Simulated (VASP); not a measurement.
## CaF2: single point with PBE

Crystal: CaF2.

```
Ca F
1.0
     3.74710    0.00000    0.00000
     0.00000    3.74710    0.00000
     0.00000    0.00000    2.92901
Ca F
1 2
Cartesian
  0.0000 0.0000 1.4645
  0.0000 1.8735 0.0000
  1.8735 0.0000 0.0000
```

This cell differs from its parent crystal: strain -0.0300 x Voigt [0, 0, 1, 0, 0, 0].

* Program: VASP 6.6.1
* Task: single point
* Functional: PBE
* Potentials or basis: VASP PAW PBE potentials, release 64 (Ca_sv, F)
* Cutoff: 600 eV
* k mesh: 6 × 6 × 8
* Occupations: gaussian, width 0.05 eV
* Spin: no spin polarisation

* Pressure: 2.8 GPa
* Band gap on the k mesh: 5.18 eV, indirect (least direct gap 5.81 eV)

Stress tensor (GPa, compression positive):
```
0.68 0.00 0.00
0.00 0.68 0.00
0.00 0.00 7.03
```

Levels at points of the mesh, in eV from the valence-band top:
| k point | band 9 | band 10 | band 11 | band 12 | band 13 | band 14 | band 15 | band 16 |
| --- | --- | --- | --- | --- | --- | --- | --- | --- |
| (0.00, 0.00, 0.00) | -1.31 | -0.97 | -0.63 | -0.63 | 5.18 | 6.76 | 7.95 | 8.39 |
| (0.50, 0.00, 0.00) | -1.58 | -1.49 | -1.44 | -1.13 | 6.25 | 8.18 | 8.49 | 9.42 |
| (0.50, 0.50, 0.00) | -1.47 | -1.47 | -1.23 | -0.10 | 7.03 | 8.02 | 10.20 | 10.39 |
| (0.00, 0.00, 0.50) | -3.07 | -2.60 | -0.56 | -0.56 | 9.03 | 9.08 | 9.85 | 9.93 |
| (0.50, 0.00, 0.50) | -2.21 | -1.78 | -1.33 | -1.08 | 8.19 | 8.26 | 9.52 | 9.76 |
| (0.50, 0.50, 0.50) | -2.14 | -2.14 | -0.87 | 0.00 | 6.68 | 7.85 | 7.85 | 9.25 |

Run time: 52 s on 1 thread of AMD EPYC 7R13 (shared host), peak memory 0.16 GiB.

Caveat: the cell differs from its parent crystal (strain -0.0300 x Voigt [0, 0, 1, 0, 0, 0]). A k mesh can miss the band edges.
